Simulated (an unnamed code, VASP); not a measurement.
**One calculation of CaZrN, two programs**

```
Ca Zr N
1.0
     4.16962    0.00000    0.00000
    -2.08481    3.61099    0.00000
     0.00000    0.00000    6.69463
Ca Zr N
2 2 2
Cartesian
  2.0848 1.2037 5.0210
  0.0000 2.4073 1.6737
  0.0000 0.0000 3.3473
  0.0000 0.0000 0.0000
  2.0848 1.2037 1.6737
  0.0000 2.4073 5.0210
```

Change from the starting cell: species swapped into the ErCuSn type (P6_3/mmc, No. 194).

Alike in both runs: task single point; functional PBE; k mesh 6 × 6 × 4; occupations gaussian, width 0.1 eV; no spin polarisation.

```csv
,VASP,unnamed code
version,VASP 6.6.1,unnamed code
potentials or method,"VASP PAW PBE potentials, release 64 (Ca_sv, Zr_sv, N)","scalar-relativistic, plane waves, PAW"
plane-wave cutoff (eV),600,420
valence electrons in the cell,54,54
```

The unnamed code gave:

* gap on the k mesh at the Fermi level (eV): none
* pressure (GPa): -0.8
* traceless stress, the component that is largest in VASP (GPa): -2.05

Estimate VASP's values.

gap on the k mesh at the Fermi level (eV): none; pressure (GPa): -0.5; traceless stress, the component that is largest in VASP (GPa): -2.17.

A gap of «none» marks a metal or a gap that the smearing closes.

Run times:

|  | VASP | unnamed code |
| --- | --- | --- |
| wall time | not given | 1.9 s |
| run on | 1 core | 1 thread |
| processor | Intel Xeon 8259CL | Intel Xeon 6975P-C (Granite Rapids) |
| launch command | `mpirun -np 1 vasp_std > vasp.out` | `dft run input.yaml --threads 1 --pin off --max-ram 2560MiB --backend cpu --events-out ev --progress --plain --runs-dir out` |

Each run was timed once on a host shared with other jobs, which can slow it. A run may also have computed things that aren't shown. The unnamed code was a development build.
